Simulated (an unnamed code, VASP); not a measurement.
**Bi2Se3: VASP and the unnamed code over several settings**

```
Bi Se
1.0
     2.07150    1.19598    9.54533
    -2.07150    1.19598    9.54533
     0.00000   -2.39196    9.54533
Bi Se
2 3
Direct
  0.59920 0.59920 0.59920
  0.40080 0.40080 0.40080
  0.78830 0.78830 0.78830
  0.21170 0.21170 0.21170
  0.00000 0.00000 0.00000
```

Single points on this cell with VASP 6.6.1 and the unnamed code. Each row is one pair of runs. Alike in all rows: spin: off; the unnamed code's potentials, cutoff: unnamed-code PAW, 420 eV.

```csv
level,k mesh,smearing,"VASP's potentials, cutoff","gap on the k mesh at the Fermi level (eV), VASP","gap on the k mesh at the Fermi level (eV), the unnamed code","least direct gap on the mesh (eV), VASP","least direct gap on the mesh (eV), the unnamed code","pressure (GPa), VASP","pressure (GPa), the unnamed code"
PBE,6 × 6 × 6,"fermi-dirac, width 0.05 eV","VASP PAW PBE potentials, release 64 (Bi_d, Se), 520 eV",0.22,0.22,0.22,0.22,2.5,2.5
RPBE,8 × 8 × 8,"gaussian, width 0.05 eV","VASP PAW PBE potentials, release 64 (Bi_d, Se), 520 eV",0.29,0.29,0.29,0.29,4.2,4.2
"b88 exchange, pbe correlation",8 × 8 × 8,"fermi-dirac, width 0.05 eV","VASP PAW PBE potentials, release 64 (Bi_d, Se), 500 eV",0.21,0.21,0.21,0.21,2.4,2.4
PBE,4 × 4 × 4,"fermi-dirac, width 0.05 eV","VASP PAW PBE potentials, release 64 (Bi_d, Se), 520 eV",0.23,0.23,0.23,0.23,2.4,2.4
```

Gap on the k mesh at the fermi level (eV): the two programs differ by at most 0.002; least direct gap on the mesh (eV): the two programs differ by at most 0.002; pressure (GPa): the two programs differ by at most 0.02.

VASP's potentials hold 48 valence electrons a cell and the unnamed code's 78, so a difference there can come from the potentials and not from the codes.

The k mesh is coarse in some rows, so the values compare programs but aren't converged. Neither program's run includes spin-orbit coupling.

Wall times: PBE single point in the unnamed code (2 runs), 2 to 5.8 s each on 2 threads; RPBE single point in the unnamed code, 17 s on 2 threads. Between them, the runs used 1 to 2 threads of various AMD EPYC, Arm Neoverse and Intel Xeon processors. The hosts were shared, so the times are rough. The unnamed code was a development build.
